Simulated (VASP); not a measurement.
# Si (Fm-3m) in VASP: further runs

The runs below take Si through single point, relaxation of cell and atoms, with PBEsol.

All numbers are computed with VASP 6.6.1; they aren't measurements. Logs are shortened: lines on timing, memory, paths and dates and some standing lists are left out, and cuts for length are marked.

## (1) The cell of the first run

It takes space group Fm-3m (No. 225, cubic). The conventional cell has a = 3.839 Å, b = 3.839 Å, c = 3.839 Å, α = 90.00°, β = 90.00°, γ = 90.00°. Within 3.6 Å of Si (site symmetry m-3m) lie 12 Si at 2.71 Å.

This isn't the form of Si at room conditions, which is diamond.

## (2) Single point, PBEsol

INCAR reads:

```
SYSTEM = Si
PREC = Accurate
ENCUT = 520
EDIFF = 1E-7
ISMEAR = 0
SIGMA = 0.1
LREAL = .False.
LASPH = .True.
NELM = 80
ALGO = Normal
ISIF = 2
LWAVE = .False.
LCHARG = .True.
GGA = PS
LELF = .True.
LVHAR = .True.
NBANDS = 8
```

KPOINTS reads:

```
regular mesh
0
Gamma
  18 18 18
  0 0 0
```

POSCAR reads:

```
Si
1.0
    0.0000000000      1.9193149372      1.9193149372
    1.9193149372      0.0000000000      1.9193149372
    1.9193149372      1.9193149372      0.0000000000
Si
1
Direct
    0.0000000000      0.0000000000      0.0000000000
```

Potentials or basis: VASP PAW PBE potentials, release 64 (Si).

On the command line:

```bash
cat potpaw_PBE.64/Si/POTCAR > POTCAR
mpirun -np 1 vasp_std > vasp.out
```

OUTCAR:

```text
SYSTEM = Si
   PREC = Accurate
   ENCUT = 520
   EDIFF = 1E-7
   ISMEAR = 0
   LREAL = .False.
   LASPH = .True.
   NELM = 80
   ISIF = 2
   GGA = PS

 ion  position               nearest neighbor table
   1  0.000  0.000  0.000-

  LATTYP: Found a face centered cubic cell.
 ALAT       =     3.8386298744

  Lattice vectors:

 A1 = (   0.0000000000,   1.9193149372,   1.9193149372)
 A2 = (   1.9193149372,   0.0000000000,   1.9193149372)
 A3 = (   1.9193149372,   1.9193149372,   0.0000000000)

Analysis of symmetry for initial positions (statically):
=====================================================================
 Subroutine PRICEL returns:
 Original cell was already a primitive cell.

 Routine SETGRP: Setting up the symmetry group for a
 face centered cubic supercell.

 Subroutine GETGRP returns: Found 48 space group operations
 (whereof 48 operations were pure point group operations)
 out of a pool of 48 trial point group operations.

The static configuration has the point symmetry O_h .

Analysis of symmetry for dynamics (positions and initial velocities):
=====================================================================
 Subroutine PRICEL returns:
 Original cell was already a primitive cell.

 Routine SETGRP: Setting up the symmetry group for a
 face centered cubic supercell.

 Subroutine GETGRP returns: Found 48 space group operations
 (whereof 48 operations were pure point group operations)
 out of a pool of 48 trial point group operations.

The dynamic configuration has the point symmetry O_h .

 Subroutine INISYM returns: Found 48 space group operations
 (whereof 48 operations are pure point group operations),
 and found     1 'primitive' translations

----------------------------------------------------------------------------------------

                                     Primitive cell

  volume of cell :      14.1406

  direct lattice vectors                    reciprocal lattice vectors
     0.000000000  1.919314937  1.919314937    -0.260509617  0.260509617  0.260509617
     1.919314937  0.000000000  1.919314937     0.260509617 -0.260509617  0.260509617
     1.919314937  1.919314937  0.000000000     0.260509617  0.260509617 -0.260509617

  length of vectors
     2.714321215  2.714321215  2.714321215     0.451215893  0.451215893  0.451215893

  position of ions in fractional coordinates (direct lattice)
     0.000000000  0.000000000  0.000000000

  ion indices of the primitive-cell ions
   primitive index   ion index
                 1           1

----------------------------------------------------------------------------------------

 KPOINTS: regular mesh

Automatic generation of k-mesh.
 Grid dimensions read from file:
 generate k-points for:   18   18   18

 Generating k-lattice:

  Cartesian coordinates                     Fractional coordinates (reciprocal lattice)
    -0.014472757  0.014472757  0.014472757     0.055555556  0.000000000  0.000000000
     0.014472757 -0.014472757  0.014472757     0.000000000  0.055555556  0.000000000
     0.014472757  0.014472757 -0.014472757     0.000000000  0.000000000  0.055555556

  Length of vectors
     0.025067550  0.025067550  0.025067550

  Shift w.r.t. Gamma in fractional coordinates (k-lattice)
     0.000000000  0.000000000  0.000000000

 Subroutine IBZKPT returns following result:
 ===========================================

 Found    195 irreducible k-points:

 Following reciprocal coordinates:
            Coordinates               Weight
  0.000000  0.000000  0.000000      1.000000
  0.055556  0.000000  0.000000      8.000000
  0.111111  0.000000  0.000000      8.000000
  0.166667  0.000000  0.000000      8.000000
  0.222222  0.000000  0.000000      8.000000
  0.277778  0.000000  0.000000      8.000000
[... 16 lines left out ...]
 -0.277778  0.055556  0.000000     24.000000
 -0.222222  0.055556  0.000000     24.000000
 [... further k-points ...]
   k-points           NKPTS =    195   k-points in BZ     NKDIM =    195   number of bands    NBANDS=      8
   number of dos      NEDOS =    301   number of ions     NIONS =      1
   total plane-waves  NPLWV =   8000
   dimension x,y,z NGX =    20 NGY =   20 NGZ =   20
   dimension x,y,z NGXF=    40 NGYF=   40 NGZF=   40
   ions per type =               1
   NGX,Y,Z   is equivalent  to a cutoff of  12.25, 12.25, 12.25 a.u.
   NGXF,Y,Z  is equivalent  to a cutoff of  24.50, 24.50, 24.50 a.u.
 SYSTEM =  Si
   PREC   = accura    normal or accurate (medium, high low for compatibility)
   ISTART =      0    job   : 0-new  1-cont  2-samecut
   ICHARG =      2    charge: 1-file 2-atom 10-const
   ISPIN  =      1    spin polarized calculation?
   LNONCOLLINEAR =      F non collinear calculations
   LSORBIT =      F    spin-orbit coupling
   LASPH  =      T    aspherical Exc in radial PAW
   ENCUT  =  520.0 eV  38.22 Ry    6.18 a.u.   5.05  5.05  5.05*2*pi/ulx,y,z
   NELM   =     80;   NELMIN=  2; NELMDL= -5     # of ELM steps
   EDIFF  = 0.1E-06   stopping-criterion for ELM
   LREAL  =      F    real-space projection
   EDIFFG = 0.1E-05   stopping-criterion for IOM
   NSW    =      0    number of steps for IOM
   IBRION =     -1    ionic relax: 0-MD 1-quasi-New 2-CG
   NFREE  =      0    steps in history (QN), initial steepest desc. (CG)
   ISIF   =      2    stress and relaxation
   ISYM   =      2    0-nonsym 1-usesym 2-fastsym
   POTIM  = 0.5000    time-step for ionic-motion
   TEBEG  =    0.0;   TEEND  =   0.0 temperature during run
   PSTRESS=    0.0 pullay stress
   NELECT =       4.0000    total number of electrons
   NUPDOWN=      -1.0000    fix difference up-down
   EMIN   =  10.00;   EMAX   =-10.00  energy-range for DOS
   EFERMI =   0.00;   METHOD = LEGACY
   ISMEAR =     0;   SIGMA  =   0.10  broadening in eV -4-tet -1-fermi 0-gaus
   EFERMI_NEDOS =   21; number of points for ismear=-14 and -15
   IALGO  =     38    algorithm
   IMIX   =      4    mixing-type and parameters
     AMIX     =   0.40;   BMIX     =  1.00
     AMIX_MAG =   1.60;   BMIX_MAG =  1.00
  volume/ion in A,a.u.               =      14.14        95.43
  Fermi-wavevector in a.u.,A,eV,Ry     =   1.074662  2.030817 15.713349  1.154899
  Thomas-Fermi vector in A             =   2.210497
   LORBIT       =      0    0 simple, 1 ext, 2 COOP (PROOUT), +10 PAW based schemes
   GGA     = PS    functional components
   LHFCALC =     F    Hartree Fock is set to
   AEXX    =    0.0000 exact exchange contribution
   IVDW    =     0    specifies the selected vdW correction
   LEPSILON=     F    determine dielectric tensor
   LRPA    =     F    only Hartree local field effects (RPA)
 non-spin polarized calculation
 Gauss-broadening in eV      SIGMA  =   0.10
  energy-cutoff  :      520.00
  volume of cell :       14.14
 maximum number of plane-waves:       392
   NGX =  9   NGY =  9   NGZ =  9

 number of electron       4.0000000 magnetization

 Free energy of the ion-electron system (eV)
  ---------------------------------------------------
  ext. energy  EPLUGINS =         0.00000000
  ---------------------------------------------------
  free energy    TOTEN  =        -5.34402521 eV

  energy without entropy =       -5.34201719  energy(sigma->0) =       -5.34302120

 E-fermi :  10.4957     XC(G=0): -11.3381

 val. band max:       10.4840271110   @ k =  -0.3889   0.3333   0.1111
 cond. band min:      10.5420239265   @ k =  -0.3889   0.5000   0.1111
 fundamental gap:      0.0579968155
 Fermi energy:        10.4956861492

 k-point     1 :       0.0000    0.0000    0.0000
  band No.  band energies     occupation
      1      -4.2394      2.00000
      2      21.8368      0.00000
      3      21.8368      0.00000
      4      21.8368      0.00000
      5      22.4455      0.00000
      6      22.4455      0.00000
      7      22.4455      0.00000
      8      27.8255      0.00000

 k-point     2 :       0.0556    0.0000    0.0000
  band No.  band energies     occupation
      1      -4.1481      2.00000
      2      20.0292      0.00000
      3      21.2422      0.00000
      4      21.2422      0.00000
      5      23.1554      0.00000
      6      23.1554      0.00000
      7      23.4563      0.00000
      8      28.5811      0.00000

 k-point     3 :       0.1111    0.0000    0.0000
  band No.  band energies     occupation
      1      -3.8744      2.00000
      2      17.6583      0.00000
      3      20.5551      0.00000
      4      20.5551      0.00000
      5      23.8554      0.00000
      6      24.1288      0.00000
      7      24.1288      0.00000
      8      28.0358      0.00000

 k-point     4 :       0.1667    0.0000    0.0000
  band No.  band energies     occupation
      1      -3.4191      2.00000
      2      15.2419      0.00000
      3      19.9978      0.00000
      4      19.9978      0.00000
      5      23.8658      0.00000
      6      24.7821      0.00000
      7      24.7821      0.00000
      8      27.4681      0.00000

 k-point     5 :       0.2222    0.0000    0.0000
  band No.  band energies     occupation
      1      -2.7835      2.00000
      2      12.8865      0.00000
      3      19.5830      0.00000
      4      19.5830      0.00000
      5      23.7796      0.00000
      6      24.4311      0.00000
      7      24.4311      0.00000
      8      28.0874      0.00000
[... 177 lines left out ...]
 k-point    22 :      -0.3333    0.0556    0.0000
  band No.  band energies     occupation
      1      -0.5311      2.00000
      2       7.9186      2.00000
      3      17.5706      0.00000
      4      19.7611      0.00000
      5      22.0116      0.00000
      6      22.8066      0.00000
      7      24.2894      0.00000
      8      28.4280      0.00000

 k-point    23 :      -0.2778    0.0556    0.0000
  band No.  band energies     occupation
      1      -1.5786      2.00000
      2       9.9886      2.00000
      3      17.6161      0.00000
      4      20.1343      0.00000
      5      22.5753      0.00000
      6      23.7059      0.00000
      7      24.2448      0.00000
      8      28.8429      0.00000

 k-point    24 :      -0.2222    0.0556    0.0000
  band No.  band energies     occupation
      1      -2.4514      2.00000
      2      12.1927      0.00000
      3      17.8129      0.00000
      4      20.5123      0.00000
      5      23.3328      0.00000
      6      24.2598      0.00000
      7      24.6724      0.00000
      8      27.3322      0.00000

 [... further k-points ...]

------------------------ aborting loop because EDIFF is reached ----------------------------------------

  FORCE on cell =-STRESS in cart. coord.  units (eV):
  Direction    XX          YY          ZZ          XY          YZ          ZX
  --------------------------------------------------------------------------------------
  -------------------------------------------------------------------------------------
  Total        0.0134414      0.0134414      0.0134414      0.0000000      0.0000000     -0.0000000
  in kB        1.5229552      1.5229552      1.5229552      0.0000000      0.0000000     -0.0000000
  external PRESSURE =       1.5229552 kB  Pullay stress =       0.0000000 kB

 VOLUME and BASIS-vectors are now :
 -----------------------------------------------------------------------------
  energy-cutoff  :      520.00
  volume of cell :       14.14
      direct lattice vectors                 reciprocal lattice vectors
     0.000000000  1.919314937  1.919314937    -0.260509617  0.260509617  0.260509617
     1.919314937  0.000000000  1.919314937     0.260509617 -0.260509617  0.260509617
     1.919314937  1.919314937  0.000000000     0.260509617  0.260509617 -0.260509617

 POSITION                                       TOTAL-FORCE (eV/Angst)
 -----------------------------------------------------------------------------------
      0.00000      0.00000      0.00000         0.000000      0.000000      0.000000
 -----------------------------------------------------------------------------------
    total drift:                               -0.000000      0.000000     -0.000000

  FREE ENERGIE OF THE ION-ELECTRON SYSTEM (eV)
  ---------------------------------------------------
  free  energy   TOTEN  =        -5.3440252117 eV

  energy  without entropy=       -5.3420171915  energy(sigma->0) =       -5.34302120
```

Run time: 8.8 s. Hardware: 1 thread of AMD EPYC 9R45 (Zen 5), shared host; peak memory 0.1 GiB.

What came out:

```
Free energy            : -5.3440 eV
Pressure               : 0.2 GPa
Band gap on the k mesh : zero (bands 2 and 3 overlap by 14.33 eV)
```

Caveat: the PAW data sets were made with another functional, which shifts forces and pressure a little.

## (3) Relaxation of cell and atoms, PBEsol

This run uses another cell than the first one, of 13.95 Å³/atom.

INCAR reads:

```
PREC = Accurate
ENCUT = 600
EDIFF = 1E-6
ISMEAR = 0
SIGMA = 0.1
LREAL = False
LASPH = True
NELM = 80
ALGO = Normal
ISIF = 3
LWAVE = False
LCHARG = False
GGA = PS
IBRION = 2
NSW = 100
EDIFFG = -0.005
```

KPOINTS reads:

```
regular mesh
0
Gamma
  18 18 18
```

POSCAR reads:

```
Si
1.0
    0.0000000000      1.9108305400      1.9108305400
    1.9108305400      0.0000000000      1.9108305400
    1.9108305400      1.9108305400      0.0000000000
Si
1
Direct
    0.0000000000      0.0000000000      0.0000000000
```

Potentials or basis: VASP PAW PBE potentials, release 64 (Si).

On the command line:

```bash
cat potpaw_PBE.64/Si/POTCAR > POTCAR
mpirun -np 1 vasp_std > vasp.out
```

Wall time 13 s (1 thread of AMD EPYC 9R45 (Zen 5), shared host); peak memory 0.11 GiB.

The run converged. Its results:

```
Free energy                           : -5.3440 eV
Relaxed volume                        : 14.16 Å³/atom
Relaxed cell                          : a = 2.716 Å, b = 2.716 Å, c = 2.716 Å, α = 60.00°, β = 60.00°, γ = 60.00°
Space group after relaxing (to 0.1 Å) : Fm-3m (No. 225)
Energy gained by relaxing             : 0.9 meV/atom
Ionic steps                           : 3
Pressure after relaxing               : 0.0 GPa
Band gap on the k mesh                : zero (bands 2 and 3 overlap by 14.30 eV)
```

The path:
| step | energy change (eV) | largest force (eV/Å) | pressure (GPa) | volume (Å³) |
| --- | --- | --- | --- | --- |
| 1 | 0.0000 | 0.0000 | 1.42 | 13.95 |
| 2 | -0.0009 | 0.0000 | -0.26 | 14.20 |
| 3 | -0.0009 | 0.0000 | 0.00 | 14.16 |

Final structure:
```cif
data_structure
_symmetry_space_group_name_H-M 'P 1'
_symmetry_Int_Tables_number 1
_cell_length_a 2.7159
_cell_length_b 2.7159
_cell_length_c 2.7159
_cell_angle_alpha 60.000
_cell_angle_beta 60.000
_cell_angle_gamma 60.000
_cell_volume 14.16
loop_
_atom_site_label
_atom_site_type_symbol
_atom_site_fract_x
_atom_site_fract_y
_atom_site_fract_z
_atom_site_occupancy
Si1 Si 0.00000 0.00000 0.00000 1
```

Levels at points of the mesh, in eV from the Fermi level:
| k point | band 1 | band 2 | band 3 | band 4 | band 5 |
| --- | --- | --- | --- | --- | --- |
| (0.00, 0.00, 0.00) | -14.72 | 11.32 | 11.32 | 11.32 | 11.94 |
| (0.50, 0.00, 0.00) | -7.73 | -7.17 | 8.69 | 8.69 | 10.84 |
| (0.50, 0.50, 0.00) | -5.53 | -4.59 | 3.18 | 3.18 | 4.29 |

Caveat: the PAW data sets were made with another functional, which shifts forces and pressure a little.
